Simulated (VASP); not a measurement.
# SrMg in VASP: a series of runs

The runs below take SrMg through single point, with LDA.

Everything below comes from runs of VASP 6.6.1. Logs are shortened: lines on timing, memory, paths and dates and some standing lists are left out, and cuts for length are marked.

### Step 1. The cell of the first run

The typed cell holds 2 atoms: a = 4.052 Å, b = 4.052 Å, c = 5.589 Å, α = 90.00°, β = 90.00°, γ = 120.00°.

### Step 2. Single point, LDA

The input, INCAR:

```
SYSTEM = SrMg
  PREC = Accurate
  ENCUT = 600
  EDIFF = 1E-6
  ISMEAR = -1
  SIGMA = 0.02
  LREAL = .FALSE.
  LASPH = .TRUE.
  NELM = 120
  ALGO = Normal
  ISIF = 2
  LWAVE = .FALSE.
  LCHARG = .FALSE.
  GGA = CA
  NBANDS = 13
  GGA_COMPAT = .FALSE.
```

The input, KPOINTS:

```
Automatic mesh
0
G
  3 3 2
  0 0 0
```

The input, POSCAR:

```
SrMg
1.0
    4.0516740000      0.0000000000      0.0000000000
   -2.0258370000      3.5088530000      0.0000000000
    0.0000000000      0.0000000000      5.5893800000
Sr Mg
1 1
Direct
    0.0003148873     -0.0002851919     -0.0001368090
    0.6655314920      0.3343614553      0.5004931977
```

Potentials or basis: VASP PAW LDA potentials, release 64 (Sr_sv, Mg).

Command:

```sh
$ cat potpaw_LDA.64/Sr_sv/POTCAR potpaw_LDA.64/Mg/POTCAR > POTCAR
$ mpirun -np 1 vasp_std > vasp.out
```

OUTCAR:

```text
SYSTEM = SrMg
   PREC = Accurate
   ENCUT = 600
   EDIFF = 1E-6
   ISMEAR = -1
   LREAL = .FALSE.
   LASPH = .TRUE.
   NELM = 120
   ISIF = 2
   GGA = CA

 ion  position               nearest neighbor table
   1  0.000  1.000  1.000-   2 3.64   2 3.64   2 3.64   2 3.64   2 3.65   2 3.65
   2  0.666  0.334  0.500-   1 3.64   1 3.64   1 3.64   1 3.64   1 3.65   1 3.65

  LATTYP: Found a hexagonal cell.
 ALAT       =     4.0516740000
 C/A-ratio  =     1.3795236241

  Lattice vectors:

 A1 = (   4.0516740000,   0.0000000000,   0.0000000000)
 A2 = (  -2.0258370000,   3.5088530000,   0.0000000000)
 A3 = (   0.0000000000,   0.0000000000,   5.5893800000)

Analysis of symmetry for initial positions (statically):
=====================================================================
 Subroutine PRICEL returns:
 Original cell was already a primitive cell.

 Routine SETGRP: Setting up the symmetry group for a
 hexagonal supercell.

 Subroutine GETGRP returns: Found  1 space group operations
 (whereof  1 operations were pure point group operations)
 out of a pool of 24 trial point group operations.

The static configuration has the point symmetry C_1 .

Analysis of symmetry for dynamics (positions and initial velocities):
=====================================================================
 Subroutine PRICEL returns:
 Original cell was already a primitive cell.

 Routine SETGRP: Setting up the symmetry group for a
 hexagonal supercell.

 Subroutine GETGRP returns: Found  1 space group operations
 (whereof  1 operations were pure point group operations)
 out of a pool of 24 trial point group operations.

The dynamic configuration has the point symmetry C_1 .

 Subroutine INISYM returns: Found  1 space group operations
 (whereof  1 operations are pure point group operations),
 and found     1 'primitive' translations

----------------------------------------------------------------------------------------

                                     Primitive cell

  volume of cell :      79.4627

  direct lattice vectors                    reciprocal lattice vectors
     4.051674000  0.000000000  0.000000000     0.246811565  0.142496708  0.000000000
    -2.025837000  3.508853000  0.000000000     0.000000000  0.284993415  0.000000000
     0.000000000  0.000000000  5.589380000     0.000000000  0.000000000  0.178910720

  length of vectors
     4.051674000  4.051674336  5.589380000     0.284993439  0.284993415  0.178910720

  position of ions in fractional coordinates (direct lattice)
     0.000314887  0.999714808  0.999863191
     0.665531492  0.334361455  0.500493198

  ion indices of the primitive-cell ions
   primitive index   ion index
                 1           1
                 2           2

----------------------------------------------------------------------------------------

 KPOINTS: Automatic mesh

Automatic generation of k-mesh.
 Grid dimensions read from file:
 generate k-points for:    3    3    2

 Generating k-lattice:

  Cartesian coordinates                     Fractional coordinates (reciprocal lattice)
     0.082270522  0.047498903  0.000000000     0.333333333 -0.000000000  0.000000000
     0.000000000  0.094997805  0.000000000     0.000000000  0.333333333  0.000000000
     0.000000000  0.000000000  0.089455360     0.000000000  0.000000000  0.500000000

  Length of vectors
     0.094997813  0.094997805  0.089455360

  Shift w.r.t. Gamma in fractional coordinates (k-lattice)
     0.000000000  0.000000000  0.000000000

 Subroutine IBZKPT returns following result:
 ===========================================

 Found     10 irreducible k-points:

 Following reciprocal coordinates:
            Coordinates               Weight
  0.000000  0.000000  0.000000      1.000000
  0.333333 -0.000000  0.000000      2.000000
  0.000000  0.333333  0.000000      2.000000
 -0.333333  0.333333  0.000000      2.000000
  0.333333  0.333333  0.000000      2.000000
  0.000000  0.000000  0.500000      1.000000
  0.333333 -0.000000  0.500000      2.000000
  0.000000  0.333333  0.500000      2.000000
 -0.333333  0.333333  0.500000      2.000000
  0.333333  0.333333  0.500000      2.000000
   k-points           NKPTS =     10   k-points in BZ     NKDIM =     10   number of bands    NBANDS=     13
   number of dos      NEDOS =    301   number of ions     NIONS =      2
   total plane-waves  NPLWV =  49152
   dimension x,y,z NGX =    32 NGY =   32 NGZ =   48
   dimension x,y,z NGXF=    64 NGYF=   64 NGZF=   96
   ions per type =               1   1
   NGX,Y,Z   is equivalent  to a cutoff of  13.13, 13.13, 14.28 a.u.
   NGXF,Y,Z  is equivalent  to a cutoff of  26.26, 26.26, 28.55 a.u.
 SYSTEM =  SrMg
   PREC   = accura    normal or accurate (medium, high low for compatibility)
   ISTART =      0    job   : 0-new  1-cont  2-samecut
   ICHARG =      2    charge: 1-file 2-atom 10-const
   ISPIN  =      1    spin polarized calculation?
   LNONCOLLINEAR =      F non collinear calculations
   LSORBIT =      F    spin-orbit coupling
   LASPH  =      T    aspherical Exc in radial PAW
   ENCUT  =  600.0 eV  44.10 Ry    6.64 a.u.   8.09  8.09 11.16*2*pi/ulx,y,z
   NELM   =    120;   NELMIN=  2; NELMDL= -5     # of ELM steps
   EDIFF  = 0.1E-05   stopping-criterion for ELM
   LREAL  =      F    real-space projection
   EDIFFG = 0.1E-04   stopping-criterion for IOM
   NSW    =      0    number of steps for IOM
   IBRION =     -1    ionic relax: 0-MD 1-quasi-New 2-CG
   NFREE  =      0    steps in history (QN), initial steepest desc. (CG)
   ISIF   =      2    stress and relaxation
   ISYM   =      2    0-nonsym 1-usesym 2-fastsym
   POTIM  = 0.5000    time-step for ionic-motion
   TEBEG  =    0.0;   TEEND  =   0.0 temperature during run
   PSTRESS=    0.0 pullay stress
   NELECT =      12.0000    total number of electrons
   NUPDOWN=      -1.0000    fix difference up-down
   EMIN   =  10.00;   EMAX   =-10.00  energy-range for DOS
   EFERMI =   0.00;   METHOD = LEGACY
   ISMEAR =    -1;   SIGMA  =   0.02  broadening in eV -4-tet -1-fermi 0-gaus
   EFERMI_NEDOS =   21; number of points for ismear=-14 and -15
   IALGO  =     38    algorithm
   IMIX   =      4    mixing-type and parameters
     AMIX     =   0.40;   BMIX     =  1.00
     AMIX_MAG =   1.60;   BMIX_MAG =  1.00
  volume/ion in A,a.u.               =      39.73       268.12
  Fermi-wavevector in a.u.,A,eV,Ry     =   0.871795  1.647453 10.340778  0.760026
  Thomas-Fermi vector in A             =   1.990953
   LORBIT       =      0    0 simple, 1 ext, 2 COOP (PROOUT), +10 PAW based schemes
   GGA     = CA    functional components
   LHFCALC =     F    Hartree Fock is set to
   AEXX    =    0.0000 exact exchange contribution
   IVDW    =     0    specifies the selected vdW correction
   LEPSILON=     F    determine dielectric tensor
   LRPA    =     F    only Hartree local field effects (RPA)
 non-spin polarized calculation
  energy-cutoff  :      600.00
  volume of cell :       79.46
 maximum number of plane-waves:      2662
   NGX = 17   NGY = 17   NGZ = 23

 number of electron      12.0000000 magnetization

 Free energy of the ion-electron system (eV)
  ---------------------------------------------------
  ext. energy  EPLUGINS =         0.00000000
  ---------------------------------------------------
  free energy    TOTEN  =        -3.26337142 eV

  energy without entropy =       -3.25182130  energy(sigma->0) =       -3.25759636

 E-fermi :   1.6792     XC(G=0):  -7.8616

 val. band max:        1.6564662177   @ k =   0.3333   0.3333   0.5000
 cond. band min:       1.6859719781   @ k =   0.3333  -0.0000   0.0000
 fundamental gap:      0.0295057603
 Fermi energy:         1.6791886546

 k-point     1 :       0.0000    0.0000    0.0000
  band No.  band energies     occupation
      1     -34.5189      2.00000
      2     -16.6759      2.00000
      3     -16.4869      2.00000
      4     -16.4868      2.00000
      5      -3.2096      2.00000
      6       1.0182      2.00000
      7       1.9572      0.00000
      8       4.0554      0.00000
      9       4.0582      0.00000
     10       5.7469      0.00000
     11       5.7542      0.00000
     12       7.1675      0.00000
     13       8.4421      0.00000

 k-point     2 :       0.3333   -0.0000    0.0000
  band No.  band energies     occupation
      1     -34.5040      2.00000
      2     -16.6889      2.00000
      3     -16.6451      2.00000
      4     -16.5340      2.00000
      5      -1.7702      2.00000
      6       1.6860      0.83202
      7       1.8364      0.00077
      8       2.2454      0.00000
      9       4.7142      0.00000
     10       5.1095      0.00000
     11       5.2995      0.00000
     12       5.4897      0.00000
     13       6.9667      0.00000

 k-point     3 :       0.0000    0.3333    0.0000
  band No.  band energies     occupation
      1     -34.5040      2.00000
      2     -16.6889      2.00000
      3     -16.6451      2.00000
      4     -16.5340      2.00000
      5      -1.7703      2.00000
      6       1.6860      0.83164
      7       1.8366      0.00076
      8       2.2453      0.00000
      9       4.7144      0.00000
     10       5.1094      0.00000
     11       5.2996      0.00000
     12       5.4893      0.00000
     13       6.9666      0.00000
[... 81 lines left out ...]
 k-point     9 :      -0.3333    0.3333    0.5000
  band No.  band energies     occupation
      1     -34.5039      2.00000
      2     -16.6878      2.00000
      3     -16.6522      2.00000
      4     -16.5336      2.00000
      5      -1.1325      2.00000
      6       0.1793      2.00000
      7       2.2823      0.00000
      8       2.5887      0.00000
      9       4.2362      0.00000
     10       4.2382      0.00000
     11       5.8433      0.00000
     12       6.2798      0.00000
     13       7.6220      0.00000

 k-point    10 :       0.3333    0.3333    0.5000
  band No.  band energies     occupation
      1     -34.4964      2.00000
      2     -16.6741      2.00000
      3     -16.6709      2.00000
      4     -16.6356      2.00000
      5       0.2552      2.00000
      6       1.1798      2.00000
      7       1.6565      1.51393
      8       2.1122      0.00000
      9       2.4613      0.00000
     10       3.8019      0.00000
     11       6.3153      0.00000
     12       6.6943      0.00000
     13       6.7506      0.00000

------------------------ aborting loop because EDIFF is reached ----------------------------------------

  FORCE on cell =-STRESS in cart. coord.  units (eV):
  Direction    XX          YY          ZZ          XY          YZ          ZX
  --------------------------------------------------------------------------------------
  -------------------------------------------------------------------------------------
  Total       -0.0218041     -0.0048640     -2.2844135      0.0156836      0.0000553     -0.0001018
  in kB       -0.4396274     -0.0980705    -46.0597942      0.3162222      0.0011149     -0.0020533
  external PRESSURE =     -15.5324974 kB  Pullay stress =       0.0000000 kB

 VOLUME and BASIS-vectors are now :
 -----------------------------------------------------------------------------
  energy-cutoff  :      600.00
  volume of cell :       79.46
      direct lattice vectors                 reciprocal lattice vectors
     4.051674000  0.000000000  0.000000000     0.246811565  0.142496708  0.000000000
    -2.025837000  3.508853000  0.000000000     0.000000000  0.284993415  0.000000000
     0.000000000  0.000000000  5.589380000     0.000000000  0.000000000  0.178910720

 POSITION                                       TOTAL-FORCE (eV/Angst)
 -----------------------------------------------------------------------------------
     -2.02398      3.50785      5.58862        -0.007057      0.003805      0.003238
      2.01915      1.17323      2.79745         0.007057     -0.003805     -0.003238
 -----------------------------------------------------------------------------------
    total drift:                               -0.000006      0.000004      0.000001

  FREE ENERGIE OF THE ION-ELECTRON SYSTEM (eV)
  ---------------------------------------------------
  free  energy   TOTEN  =        -3.2633714180 eV

  energy  without entropy=       -3.2518213047  energy(sigma->0) =       -3.25759636
```

Wall time 8.4 s (1 thread of Intel Xeon (Emerald Rapids), shared host); peak memory 0.18 GiB.

What came out:

| Item | Value |
| --- | --- |
| Free energy | -3.2634 eV |
| Pressure | -1.6 GPa |
| Largest force | 0.009 eV/Å |
| Band gap on the k mesh | zero (bands 6 and 7 overlap by 0.47 eV) |

Forces in eV/Å, atoms in the order of the input:
```
Sr  -0.007  0.004  0.003
Mg   0.007 -0.004 -0.003
```

Levels at points of the mesh, in eV from the Fermi level:
```tsv
k point	band 3	band 4	band 5	band 6	band 7	band 8	band 9	band 10
(0.00, 0.00, 0.00)	-18.17	-18.17	-4.89	-0.66	0.28	2.38	2.38	4.07
(0.00, 0.00, 0.50)	-18.17	-18.17	-3.82	-3.08	1.84	2.50	2.51	3.58
```

Caveat: the k points lie up to 0.60 Å⁻¹ apart.

### Step 3. Single point, LDA

The input, INCAR:

```
  PREC = Accurate
  ENCUT = 600
  EDIFF = 1E-6
  ISMEAR = -1
  SIGMA = 0.02
  LREAL = False
  LASPH = True
  NELM = 120
  ALGO = Normal
  ISIF = 2
  LWAVE = False
  LCHARG = False
  GGA = CA
  NBANDS = 13
  GGA_COMPAT = False
```

The input, KPOINTS:

```
regular mesh
0
Gamma
  3 3 2
```

The input, POSCAR:

```
SrMg
1.0
    4.0516740000      0.0000000000      0.0000000000
   -2.0258370000      3.5088530000      0.0000000000
    0.0000000000      0.0000000000      5.5893800000
Sr Mg
1 1
Direct
    0.0012582653     -0.0011396095     -0.0005466018
    0.6621306150      0.3374416300      0.5019703874
```

Potentials or basis: VASP PAW LDA potentials, release 64 (Sr_sv, Mg).

Command:

```sh
$ cat potpaw_LDA.64/Sr_sv/POTCAR potpaw_LDA.64/Mg/POTCAR > POTCAR
$ mpirun -np 1 vasp_std > vasp.out
```

It took 15 s on 1 thread of Intel Xeon (Emerald Rapids), shared host; peak memory 0.18 GiB.

Results (log left out):

| Item | Value |
| --- | --- |
| Free energy | -3.2627 eV |
| Pressure | -1.6 GPa |
| Largest force | 0.034 eV/Å |
| Band gap on the k mesh | zero (bands 6 and 7 overlap by 0.47 eV) |

Forces on the atoms (eV/Å):
```
Sr  -0.028  0.015  0.013
Mg   0.028 -0.015 -0.013
```

Stress tensor (GPa, compression positive):
```
-0.10  0.13  0.00
 0.13  0.04  0.00
 0.00  0.00 -4.60
```

Levels at points of the mesh, in eV from the Fermi level:
```
           k point  band 2  band 3  band 4  band 5  band 6  band 7  band 8  band 9  band 10  band 11
(0.00, 0.00, 0.00)  -18.36  -18.17  -18.17   -4.89   -0.66    0.28    2.37    2.38     4.06     4.09
(0.00, 0.00, 0.50)  -18.36  -18.17  -18.17   -3.82   -3.08    1.83    2.50    2.51     3.57     3.61
```

Caveat: the k points lie up to 0.60 Å⁻¹ apart.

The gap in the log of VASP goes by the Fermi energy; the results here count the filled bands.